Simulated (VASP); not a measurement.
Input of a VASP 6.6.1 run:

Contents of INCAR:

```
GGA = PE
ISMEAR = 0
SIGMA = 0.03
LWAVE = F
LCHARG = F
ISIF = 2
ISYM = 0
PREC = Accurate
LASPH = T
LREAL = F
ALGO = Normal
EDIFF = 1E-7
NELM = 120
GGA_COMPAT = F
ENCUT = 640
EFERMI = MIDGAP
NSIM = 4
```

The input KPOINTS:

```
k-points
0
Gamma
  2 3 2
```

Contents of POSCAR:

```
SiO2
1.0
    8.2770600300      0.0000000000      0.0000000000
    0.0000000000      4.4043379700      2.4810154021
    0.0000000000     -8.8086759400      4.9620308042
Si O
8 16
Direct
    0.0602160000      0.6508520000      0.1582400000
    0.0614290000      0.6704830000      0.6683340000
    0.5650660000      0.3268920000      0.3270180000
    0.5595900000      0.3316200000      0.8273300000
    0.4405410000      0.6579810000      0.1687780000
    0.4463580000      0.6587350000      0.6648830000
    0.9394730000      0.3349500000      0.3313410000
    0.9371020000      0.3277120000      0.8277530000
    0.9556250000      0.9637670000      0.2654530000
    0.9535570000      0.9790220000      0.7764390000
    0.4992820000      0.3897830000      0.2025060000
    0.5073090000      0.3905860000      0.7018750000
    0.0460250000      0.5446320000      0.4860370000
    0.0484480000      0.5323560000      0.9818140000
    0.7500810000      0.4337610000      0.3718630000
    0.7476530000      0.4233330000      0.8675170000
    0.4541170000      0.5240260000      0.4741770000
    0.4481600000      0.5388310000      0.9823810000
    0.2491810000      0.7312830000      0.2127850000
    0.2552800000      0.7415910000      0.7104550000
    0.5413810000      0.9686480000      0.2669710000
    0.5471030000      0.9667860000      0.7639290000
   -0.0026840000      0.3970260000      0.2010160000
   -0.0041720000      0.3999130000      0.6995020000
```

Potentials or basis: VASP PAW PBE potentials, release 64 (Si, O).

Run with:

```bash
$ cat potpaw_PBE.64/Si/POTCAR potpaw_PBE.64/O/POTCAR > POTCAR
$ mpirun -np 8 vasp_std > vasp.out
```

Q: Predict the band gap on the k mesh.

A: 5.63 eV.

Q: Predict the pressure.

A: 4.1 GPa.

Q: What does it give for the largest force?

A: 6.059 eV/Å.

Stress tensor (GPa, compression positive):
```
 1.14 -0.66  0.92
-0.66  6.83 -1.13
 0.92 -1.13  4.34
```

Caveat: the k points lie up to 0.43 Å⁻¹ apart; the cell differs from its parent crystal (atoms moved at random); forces of over 1 eV/Å act on the atoms, so gaps and moduli don't describe the material at rest.

Cost: the PBE single point behind this (24 atoms in its input) took 54 s on 8 MPI ranks of Intel Xeon 6975P-C (Granite Rapids). The host was shared with other jobs.
